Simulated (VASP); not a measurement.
A run of VASP 6.6.1 is set up as follows.

File INCAR:

```
SYSTEM = TePb
  ALGO = Normal
  EDIFF = 1E-8
  ENCUT = 600
  GGA = CA
  IBRION = 6
  ISIF = 3
  ISMEAR = -1
  LASPH = .True.
  LCHARG = .False.
  LREAL = .False.
  LWAVE = .False.
  NBANDS = 17
  NELM = 60
  NFREE = 2
  NSW = 1
  POTIM = 0.015
  PREC = Accurate
  SIGMA = 0.05
```

File KPOINTS:

```
k-points
0
Gamma
  5 5 5
  0 0 0
```

Contents of POSCAR:

```
TePb
1.0
    4.0022870000      0.0000000000      0.0000000000
    0.0000000000      4.0022870000      0.0000000000
    0.0000000000      0.0000000000      4.0022870000
Pb Te
1 1
Direct
    0.0000000000      0.0000000000      0.0000000000
    0.5000000000      0.5000000000      0.5000000000
```

Potentials or basis: VASP PAW LDA potentials, release 64 (Pb_d, Te).

Command:

```bash
$ cat potpaw_LDA.64/Pb_d/POTCAR potpaw_LDA.64/Te/POTCAR > POTCAR
$ mpirun -np 1 vasp_std > vasp.out
```

**Question.** Predict the elastic constants C11, C12, C44.

**Answer.** 31, 35, 16 GPa.

**Question.** Predict the Voigt bulk modulus.

**Answer.** 34 GPa.

**Question.** What does it give for the highest phonon frequency at Γ, LO-TO splitting left out?

**Answer.** 0 cm⁻¹.

Clamped-ion elastic tensor (GPa):
```
31 35 35  0  0  0
35 31 35  0  0  0
35 35 31  0  0  0
 0  0  0 16  0  0
 0  0  0  0 16  0
 0  0  0  0  0 16
```

On the elastic constants: the cell is under a tension of 4.3 GPa (a pressure of −4.3 GPa), the mean of the first three numbers on OUTCAR's first "in kB" line. With IBRION = 6, VASP's tables follow a convention in which the nine constants of the upper-left block (C11, C12, …, C33) lack the cell's pressure, while stability, moduli and sound speeds follow from the slopes of stress against strain, which include it. So 4.3 GPa was taken from those nine, and the others, such as C44, are unchanged. That makes C11 31 GPa in place of 35, and the Voigt bulk modulus 34 GPa in place of 38.

Caveat: the cell is under stress, which shifts elastic constants; some modes are imaginary; the elastic tensor has a negative eigenvalue, so either the cell is unstable as it stands or the mesh is too thin.

The LDA elastic-constant run behind this (2 atoms in its input) took 1.8 min on one MPI rank of Intel Xeon 6975P-C (Granite Rapids). The host was shared, so the time is rough.
